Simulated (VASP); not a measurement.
# SiO2 in VASP: single point with PBE

Aim: the single point of SiO2 with PBE.

All numbers are computed with VASP 6.6.1; they aren't measurements. Logs are shortened: lines on timing, memory, paths and dates and some standing lists are left out, and cuts for length are marked.

### 1 The cell of the first run

The typed cell holds 12 atoms: a = 5.043 Å, b = 8.398 Å, c = 5.113 Å, α = 90.00°, β = 119.55°, γ = 90.00°.

### 2 Single point, PBE

Contents of INCAR:

```
  ALGO = Normal
  EDIFF = 1E-6
  ENCUT = 600
  GGA = PE
  GGA_COMPAT = F
  ISIF = 2
  ISMEAR = 0
  LASPH = T
  LCHARG = F
  LREAL = F
  LWAVE = F
  NBANDS = 44
  NELM = 120
  PREC = Accurate
  SIGMA = 0.01
```

Contents of KPOINTS:

```
k-points
0
Gamma
  6 4 6
```

Contents of POSCAR:

```
SiO2
1.0
    5.0424857746      0.0000000000     -0.0234378117
    0.0000000000      8.3982244916      0.0000000000
   -2.5006756707      0.0000000000      4.4600123833
Si O
4 8
Direct
    0.5927610635      0.9385475297      0.3289754538
    0.4072389365      0.4385475297      0.6710245462
    0.2637609627      0.0639531791      0.6709752322
    0.7362390373      0.5639531791      0.3290247678
    0.9027534344      0.0411045867      0.4348623274
    0.0972465656      0.5411045867      0.5651376726
    0.3342193225      0.0012373041     -0.0000360892
    0.5321384891      0.4614079738      0.4349270379
    0.3433766301      0.2512504266      0.6867630989
    0.6657806775      0.5012373041      1.0000360892
    0.4678615109      0.9614079738      0.5650729621
    0.6566233699      0.7512504266      0.3132369011
```

Potentials or basis: VASP PAW PBE potentials, release 64 (Si, O).

Run with:

```console
> cat potpaw_PBE.64/Si/POTCAR potpaw_PBE.64/O/POTCAR > POTCAR
> mpirun -np 1 vasp_std > vasp.out
```

OUTCAR:

```text
EDIFF = 1E-6
   ENCUT = 600
   GGA = PE
   ISIF = 2
   ISMEAR = 0
   LASPH = T
   LREAL = F
   NELM = 120
   PREC = Accurate

 ion  position               nearest neighbor table
   1  0.593  0.939  0.329-  12 1.62  11 1.63   5 1.63   7 1.63   3 3.11   3 3.13   3 3.13
   2  0.407  0.439  0.671-   9 1.62   8 1.63   6 1.63  10 1.63   4 3.11   4 3.13   4 3.13
   3  0.264  0.064  0.671-   9 1.62   5 1.63  11 1.63   7 1.63   1 3.11   1 3.13   1 3.13
   4  0.736  0.564  0.329-  12 1.62   6 1.63   8 1.63  10 1.63   2 3.11   2 3.13   2 3.13
   5  0.903  0.041  0.435-   3 1.63   1 1.63
   6  0.097  0.541  0.565-   4 1.63   2 1.63
   7  0.334  0.001  1.000-   1 1.63   3 1.63
   8  0.532  0.461  0.435-   2 1.63   4 1.63
   9  0.343  0.251  0.687-   3 1.62   2 1.62
  10  0.666  0.501  0.000-   2 1.63   4 1.63
  11  0.468  0.961  0.565-   1 1.63   3 1.63
  12  0.657  0.751  0.313-   4 1.62   1 1.62

  LATTYP: Found a simple monoclinic cell.
 ALAT       =     5.0425402446
 B/A-ratio  =     1.6654749559
 C/A-ratio  =     1.0139967952
 COS(beta)  =    -0.4930769369

  Lattice vectors:

 A1 = (   5.0424857746,   0.0000000000,  -0.0234378117)
 A2 = (   0.0000000000,  -8.3982244916,   0.0000000000)
 A3 = (  -2.5418101039,   0.0000000000,  -4.4365745716)

Analysis of symmetry for initial positions (statically):
=====================================================================
 Subroutine PRICEL returns:
 Original cell was already a primitive cell.

 Routine SETGRP: Setting up the symmetry group for a
 simple monoclinic supercell.

 Subroutine GETGRP returns: Found  2 space group operations
 (whereof  1 operations were pure point group operations)
 out of a pool of  4 trial point group operations.

The static configuration has the point symmetry C_1 .
 The point group associated with its full space group is C_2 .

Analysis of symmetry for dynamics (positions and initial velocities):
=====================================================================
 Subroutine PRICEL returns:
 Original cell was already a primitive cell.

 Routine SETGRP: Setting up the symmetry group for a
 simple monoclinic supercell.

 Subroutine GETGRP returns: Found  2 space group operations
 (whereof  1 operations were pure point group operations)
 out of a pool of  4 trial point group operations.

The dynamic configuration has the point symmetry C_1 .
 The point group associated with its full space group is C_2 .

 Subroutine INISYM returns: Found  2 space group operations
 (whereof  1 operations are pure point group operations),
 and found     1 'primitive' translations

----------------------------------------------------------------------------------------

                                     Primitive cell

  volume of cell :     188.3801

  direct lattice vectors                    reciprocal lattice vectors
     5.042485775  0.000000000 -0.023437812     0.198833070  0.000000000  0.111483327
     0.000000000  8.398224492  0.000000000     0.000000000  0.119072787  0.000000000
    -2.500675671  0.000000000  4.460012383     0.001044888  0.000000000  0.224800480

  length of vectors
     5.042540245  8.398224492  5.113226894     0.227954210  0.119072787  0.224802908

  position of ions in fractional coordinates (direct lattice)
     0.592761063  0.938547530  0.328975454
     0.407238937  0.438547530  0.671024546
     0.263760963  0.063953179  0.670975232
     0.736239037  0.563953179  0.329024768
     0.902753434  0.041104587  0.434862327
     0.097246566  0.541104587  0.565137673
     0.334219322  0.001237304  0.999963911
     0.532138489  0.461407974  0.434927038
     0.343376630  0.251250427  0.686763099
     0.665780678  0.501237304  0.000036089
     0.467861511  0.961407974  0.565072962
     0.656623370  0.751250427  0.313236901

  ion indices of the primitive-cell ions
   primitive index   ion index
                 1           1
                 2           2
                 3           3
                 4           4
                 5           5
                 6           6
                 7           7
                 8           8
                 9           9
                10          10
                11          11
                12          12

----------------------------------------------------------------------------------------

 KPOINTS: k-points

Automatic generation of k-mesh.
 Grid dimensions read from file:
 generate k-points for:    6    4    6

 Generating k-lattice:

  Cartesian coordinates                     Fractional coordinates (reciprocal lattice)
     0.033138845  0.000000000  0.018580555     0.166666667  0.000000000  0.000000000
     0.000000000  0.029768197  0.000000000     0.000000000  0.250000000  0.000000000
     0.000174148  0.000000000  0.037466747     0.000000000  0.000000000  0.166666667

  Length of vectors
     0.037992368  0.029768197  0.037467151

  Shift w.r.t. Gamma in fractional coordinates (k-lattice)
     0.000000000  0.000000000  0.000000000

 Subroutine IBZKPT returns following result:
 ===========================================

 Found     60 irreducible k-points:

 Following reciprocal coordinates:
            Coordinates               Weight
  0.000000  0.000000  0.000000      1.000000
  0.166667  0.000000 -0.000000      2.000000
  0.333333  0.000000 -0.000000      2.000000
  0.500000  0.000000 -0.000000      1.000000
  0.000000  0.250000  0.000000      2.000000
  0.166667  0.250000 -0.000000      4.000000
[... 16 lines left out ...]
 -0.333333  0.250000  0.166667      4.000000
 -0.166667  0.250000  0.166667      4.000000
 [... further k-points ...]
   k-points           NKPTS =     60   k-points in BZ     NKDIM =     60   number of bands    NBANDS=     44
   number of dos      NEDOS =    301   number of ions     NIONS =     12
   total plane-waves  NPLWV = 117600
   dimension x,y,z NGX =    40 NGY =   70 NGZ =   42
   dimension x,y,z NGXF=    80 NGYF=  140 NGZF=   84
   ions per type =               4   8
   NGX,Y,Z   is equivalent  to a cutoff of  13.19, 13.86, 13.66 a.u.
   NGXF,Y,Z  is equivalent  to a cutoff of  26.37, 27.71, 27.31 a.u.
 SYSTEM =  unknown system
   PREC   = accura    normal or accurate (medium, high low for compatibility)
   ISTART =      0    job   : 0-new  1-cont  2-samecut
   ICHARG =      2    charge: 1-file 2-atom 10-const
   ISPIN  =      1    spin polarized calculation?
   LNONCOLLINEAR =      F non collinear calculations
   LSORBIT =      F    spin-orbit coupling
   LASPH  =      T    aspherical Exc in radial PAW
   ENCUT  =  600.0 eV  44.10 Ry    6.64 a.u.  10.07 16.77 10.21*2*pi/ulx,y,z
   NELM   =    120;   NELMIN=  2; NELMDL= -5     # of ELM steps
   EDIFF  = 0.1E-05   stopping-criterion for ELM
   LREAL  =      F    real-space projection
[... 7 lines left out ...]
   TEBEG  =    0.0;   TEEND  =   0.0 temperature during run
   PSTRESS=    0.0 pullay stress
   NELECT =      64.0000    total number of electrons
   NUPDOWN=      -1.0000    fix difference up-down
   EMIN   =  10.00;   EMAX   =-10.00  energy-range for DOS
   EFERMI =   0.00;   METHOD = LEGACY
   ISMEAR =     0;   SIGMA  =   0.01  broadening in eV -4-tet -1-fermi 0-gaus
   EFERMI_NEDOS =   21; number of points for ismear=-14 and -15
   IALGO  =     38    algorithm
   IMIX   =      4    mixing-type and parameters
     AMIX     =   0.40;   BMIX     =  1.00
     AMIX_MAG =   1.60;   BMIX_MAG =  1.00
  volume/ion in A,a.u.               =      15.70       105.94
  Fermi-wavevector in a.u.,A,eV,Ry     =   1.142325  2.158682 17.754343  1.304907
  Thomas-Fermi vector in A             =   2.279024
   LORBIT       =      0    0 simple, 1 ext, 2 COOP (PROOUT), +10 PAW based schemes
   GGA     = PE    functional components
   LHFCALC =     F    Hartree Fock is set to
   AEXX    =    0.0000 exact exchange contribution
   IVDW    =     0    specifies the selected vdW correction
   LEPSILON=     F    determine dielectric tensor
   LRPA    =     F    only Hartree local field effects (RPA)
 non-spin polarized calculation
 Gauss-broadening in eV      SIGMA  =   0.01
  energy-cutoff  :      600.00
  volume of cell :      188.38
 maximum number of plane-waves:      6324
   NGX = 21   NGY = 33   NGZ = 21

 number of electron      63.9999999 magnetization

 Free energy of the ion-electron system (eV)
  ---------------------------------------------------
  ext. energy  EPLUGINS =         0.00000000
  ---------------------------------------------------
  free energy    TOTEN  =       -94.97908053 eV

  energy without entropy =      -94.97908053  energy(sigma->0) =      -94.97908053

 E-fermi :  -0.3608     XC(G=0):  -7.9452

 val. band max:       -0.4916393023   @ k =  -0.0000   0.0000   0.5000
 cond. band min:       5.0266884217   @ k =   0.0000   0.0000   0.0000
 fundamental gap:      5.5183277240
 Fermi energy:        -0.3608410326

 k-point     1 :       0.0000    0.0000    0.0000
  band No.  band energies     occupation
      1     -19.7835      2.00000
      2     -19.3749      2.00000
      3     -18.4239      2.00000
      4     -17.7955      2.00000
      5     -17.7901      2.00000
      6     -17.7826      2.00000
[... 36 lines left out ...]
     43      10.9027      0.00000
     44      11.0813      0.00000

 k-point     2 :       0.1667    0.0000   -0.0000
  band No.  band energies     occupation
      1     -19.7126      2.00000
      2     -19.2982      2.00000
      3     -18.5099      2.00000
      4     -17.8980      2.00000
      5     -17.8004      2.00000
      6     -17.7977      2.00000
[... 1026 lines left out ...]
 k-point    24 :      -0.1667    0.2500    0.1667
  band No.  band energies     occupation
      1     -19.6694      2.00000
      2     -19.3889      2.00000
      3     -18.3924      2.00000
      4     -17.9740      2.00000
      5     -17.7985      2.00000
      6     -17.7947      2.00000
[... 36 lines left out ...]
     43      10.4726      0.00000
     44      10.8958      0.00000

 [... further k-points ...]

------------------------ aborting loop because EDIFF is reached ----------------------------------------

  FORCE on cell =-STRESS in cart. coord.  units (eV):
  Direction    XX          YY          ZZ          XY          YZ          ZX
  --------------------------------------------------------------------------------------
  -------------------------------------------------------------------------------------
  Total       -0.1508182     -0.2258580     -0.1338558      0.0000000      0.0000000      0.0003316
  in kB       -1.2827125     -1.9209281     -1.1384472      0.0000000      0.0000000      0.0028202
  external PRESSURE =      -1.4473626 kB  Pullay stress =       0.0000000 kB

 VOLUME and BASIS-vectors are now :
 -----------------------------------------------------------------------------
  energy-cutoff  :      600.00
  volume of cell :      188.38
      direct lattice vectors                 reciprocal lattice vectors
     5.042485775  0.000000000 -0.023437812     0.198833070  0.000000000  0.111483327
     0.000000000  8.398224492  0.000000000     0.000000000  0.119072787  0.000000000
    -2.500675671  0.000000000  4.460012383     0.001044888  0.000000000  0.224800480

 POSITION                                       TOTAL-FORCE (eV/Angst)
 -----------------------------------------------------------------------------------
      2.16633      7.88213      1.45334        -0.008486     -0.014936     -0.003015
      0.37548      3.68302      2.98323         0.008486     -0.014936      0.003015
     -0.34788      0.53709      2.98638        -0.008492      0.015028      0.003064
      2.88969      4.73621      1.45020         0.008492      0.015028     -0.003064
      3.46467      0.34521      1.91833        -0.001627     -0.008559      0.004284
     -0.92286      4.54432      2.51824         0.001627     -0.008559     -0.004284
     -0.81529      0.01039      4.45202         0.007613      0.000019      0.000092
      1.59569      3.87501      1.92731         0.001680      0.008506      0.004437
      0.01410      2.11006      3.05492         0.000067     -0.000058     -0.002499
      3.35710      4.20950     -0.01544        -0.007613      0.000019     -0.000092
      0.94612      8.07412      2.50927        -0.001680      0.008506     -0.004437
      2.52771      6.30917      1.38165        -0.000067     -0.000058      0.002499
 -----------------------------------------------------------------------------------
    total drift:                                0.000000     -0.000567      0.000000

  FREE ENERGIE OF THE ION-ELECTRON SYSTEM (eV)
  ---------------------------------------------------
  free  energy   TOTEN  =       -94.9790805318 eV

  energy  without entropy=      -94.9790805318  energy(sigma->0) =      -94.97908053
```

Wall time 18 min (1 thread of Intel Xeon 8259CL, shared host); peak memory 0.61 GiB.

Results:

| Item | Value |
| --- | --- |
| Free energy | -94.9791 eV |
| Pressure | -0.1 GPa |
| Largest force | 0.018 eV/Å |
| Band gap on the k mesh | 5.52 eV (least direct gap 5.55 eV) |

Forces in eV/Å, atoms in the order of the input:
```
Si  -0.008 -0.015 -0.003
Si   0.008 -0.015  0.003
Si  -0.008  0.015  0.003
Si   0.008  0.015 -0.003
O   -0.002 -0.009  0.004
O    0.002 -0.009 -0.004
O    0.008  0.000  0.000
O    0.002  0.009  0.004
O    0.000  0.000 -0.002
O   -0.008  0.000  0.000
O   -0.002  0.009 -0.004
O    0.000  0.000  0.002
```

Levels at points of the mesh, in eV from the valence-band top:
```
           k point  band 28  band 29  band 30  band 31  band 32  band 33  band 34  band 35  band 36  band 37
(0.00, 0.00, 0.00)    -0.75    -0.57    -0.43    -0.12    -0.03     5.52     7.68     8.49     8.92     8.96
(0.50, 0.00, 0.00)    -1.09    -0.78    -0.69    -0.56    -0.14     7.77     8.14     8.98     9.15     9.38
(0.00, 0.50, 0.00)    -0.82    -0.36    -0.36    -0.30    -0.30     6.35     6.35     8.88     8.88     9.68
(0.50, 0.50, 0.00)    -0.96    -0.65    -0.65    -0.41    -0.41     8.09     8.09     8.63     8.63     9.63
(0.00, 0.00, 0.50)    -0.99    -0.91    -0.76    -0.57     0.00     7.69     8.22     8.92     8.95     9.13
(0.50, 0.00, 0.50)    -1.09    -0.78    -0.69    -0.56    -0.14     7.77     8.14     8.98     9.15     9.38
(0.00, 0.50, 0.50)    -1.09    -0.68    -0.68    -0.34    -0.34     8.06     8.06     8.56     8.56     9.61
(0.50, 0.50, 0.50)    -0.96    -0.65    -0.65    -0.41    -0.41     8.09     8.09     8.63     8.63     9.63
```

A k mesh can miss the band edges.
